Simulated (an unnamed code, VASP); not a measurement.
**Two plane-wave programs on MoS2**

File INCAR:

```
SYSTEM = MoS2
ALGO = Normal
DIPOL = 0.5 0.5 0.584
EDIFF = 1E-6
ENCUT = 400
GGA = PS
GGA_COMPAT = .False.
IDIPOL = 3
ISIF = 2
ISMEAR = 0
IVDW = 13
LASPH = .True.
LCHARG = .True.
LDIPOL = .True.
LELF = .True.
LREAL = .False.
LVACPOTAV = .True.
LVHAR = .True.
LWAVE = .False.
NBANDS = 49
NELM = 120
NELMDL = -8
PREC = Accurate
SIGMA = 0.04
```

KPOINTS

```
k-points
0
Gamma
  9 9 1
  0 0 0
```

File POSCAR:

```
MoS2
1.0
    0.0000000284      5.4129525108      0.0000000000
   -4.6877543980     -2.7064762308      0.0000000000
    0.0000000000      0.0000000000     32.2566439969
S Mo
6 3
Direct
    0.5000000000      0.0000000000      0.5335193633
    0.1666666667      0.3333333333      0.5321000496
    0.8333333333      0.6666666667      0.5372782433
    0.5000000000      0.0000000000      0.6325950623
    0.1666666667      0.3333333333      0.6323433312
    0.8333333333      0.6666666667      0.6327684083
    0.8325066454      0.3331549069      0.5843431214
    0.5006482615      0.6674933546      0.5843431214
    0.1668450931     -0.0006482615      0.5843431214
```

Input for the unnamed code:

```yaml
crystal:
  lattice:
    - [2.84e-08, 5.4129525108, 0.0]
    - [-4.687754398, -2.7064762308, 0.0]
    - [0.0, 0.0, 32.2566439969]
  atoms:
    - { symbol: S, position: [0.5, 0.0, 0.5335193633] }
    - { symbol: S, position: [0.1666666667, 0.3333333333, 0.5321000496] }
    - { symbol: S, position: [0.8333333333, 0.6666666667, 0.5372782433] }
    - { symbol: Mo, position: [0.8325066454, 0.3331549069, 0.5843431214] }
    - { symbol: Mo, position: [0.5006482615, 0.6674933546, 0.5843431214] }
    - { symbol: Mo, position: [0.1668450931, -0.0006482615, 0.5843431214] }
    - { symbol: S, position: [0.5, 0.0, 0.6325950623] }
    - { symbol: S, position: [0.1666666667, 0.3333333333, 0.6323433312] }
    - { symbol: S, position: [0.8333333333, 0.6666666667, 0.6327684083] }
basis:
  ecutwfc: 420
kpoints:
  mp_grid: { grid: [9, 9, 1] }
hamiltonian:
  xc: pbesol
  dispersion: d4
  pseudopotentials: { kind: paw, paw: { folder: soft_1 } }
scf:
  occupations: { method: gaussian, width: 0.04 }
  n_extra_bands: 9
  max_iter: 160
output:
  forces: true
  eigenvalues: true
  write_density: true
  write_potential: true
  elf: true
  volumetric_format: npy
efield:
  axis: 3
  dipole_correction: true
```

Alike in both runs: task single point; functional PBEsol; dispersion D4; k mesh 9 × 9 × 1; occupations gaussian, width 0.04 eV; no spin polarisation.

|  | VASP | unnamed code |
| --- | --- | --- |
| version | VASP 6.6.1 | unnamed code |
| potentials or method | VASP PAW PBE potentials, release 64 (S, Mo_sv), cutoff 400 eV | scalar-relativistic, plane waves, PAW |
| valence electrons in the cell | 78 | 78 |

The unnamed code gave:

```
gap on the k mesh at the Fermi level (eV) : 1.84
least direct gap on the mesh (eV)         : 1.90
rms of the force components (eV/Å)        : 0.512
```

Q: Which values does VASP return?

A: gap on the k mesh at the Fermi level (eV): 1.84; least direct gap on the mesh (eV): 1.90; rms of the force components (eV/Å): 0.511.

VASP's potentials were made for PBE, not for PBEsol, and the unnamed code warns of the same on its side.

Run times:

|  | unnamed code | VASP |
| --- | --- | --- |
| wall time | 27 s | not given |
| run on | 2 threads | 1 core |
| processor | AMD EPYC 7R13 (Zen 3) | Intel Xeon Platinum 8259CL (Skylake/Cascade Lake) |
| launch command | `dft run input.yaml --threads 2 --pin off --max-ram 22528MiB --backend cpu --events-out ev --progress --plain --runs-dir out` | `mpirun -np 1 vasp_std > vasp.out` |

Each run was timed once on a host shared with other jobs, which can slow it. A run may also have computed things that aren't shown. The unnamed code was a development build. These times show the scale of the cost.
